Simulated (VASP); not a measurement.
## Pb: single point with PBE

System: Pb.

```
CELL_PARAMETERS angstrom
3.13210 0.00000 0.00000
0.00000 3.23442 0.00000
0.00000 0.00000 11.62164
ATOMIC_POSITIONS crystal
Pb 0.00000 0.00000 0.00000
```

| Quantity | Value |
| --- | --- |
| Program | VASP 6.6.1 |
| Task | single point |
| Functional | PBE |
| Potentials or basis | VASP PAW PBE potentials, release 64 (Pb_d) |
| Cutoff | 400 eV |
| k mesh | 12 × 10 × 4 |
| Occupations | gaussian, width 0.1 eV |
| Spin | no spin polarisation |
| Dipole correction | no |
| Further INCAR settings | ALGO = Normal; EDIFF = 1e-06; NBANDS = 13 |

```yaml
Pressure: -0.3 GPa
Band_gap_on_the_k_mesh: zero (bands 7 and 8 overlap by 1.11 eV)
```

Stress tensor (GPa, compression positive):
```
-0.28  0.00  0.00
 0.00 -0.54  0.00
 0.00  0.00 -0.03
```

Levels at points of the mesh, in eV from the Fermi level:
```csv
k point,band 4,band 5,band 6,band 7,band 8,band 9,band 10,band 11
"(0.00, 0.00, 0.00)",-16.76,-16.61,-10.23,-1.59,2.82,4.60,5.12,5.89
"(0.50, 0.00, 0.00)",-16.78,-16.63,-7.47,-3.01,1.13,4.80,6.56,6.66
"(0.00, 0.50, 0.00)",-16.75,-16.70,-7.88,-3.00,0.82,4.62,6.30,6.46
"(0.50, 0.50, 0.00)",-16.78,-16.40,-5.13,-0.94,-0.59,3.48,4.80,7.94
"(0.00, 0.00, 0.50)",-16.76,-16.61,-10.23,-1.60,3.13,3.60,5.89,6.86
"(0.50, 0.00, 0.50)",-16.78,-16.63,-7.47,-3.01,1.13,4.78,6.83,6.96
"(0.00, 0.50, 0.50)",-16.75,-16.70,-7.88,-3.00,0.82,4.59,6.57,6.77
"(0.50, 0.50, 0.50)",-16.78,-16.40,-5.13,-0.94,-0.59,3.48,4.80,7.93
```

Wall time 2.5 min on 1 thread of Intel Xeon 8259CL, with other jobs on the host, peak memory 0.26 GiB.

Caveat: spin-orbit coupling is left out, which moves the levels of the heavy elements.
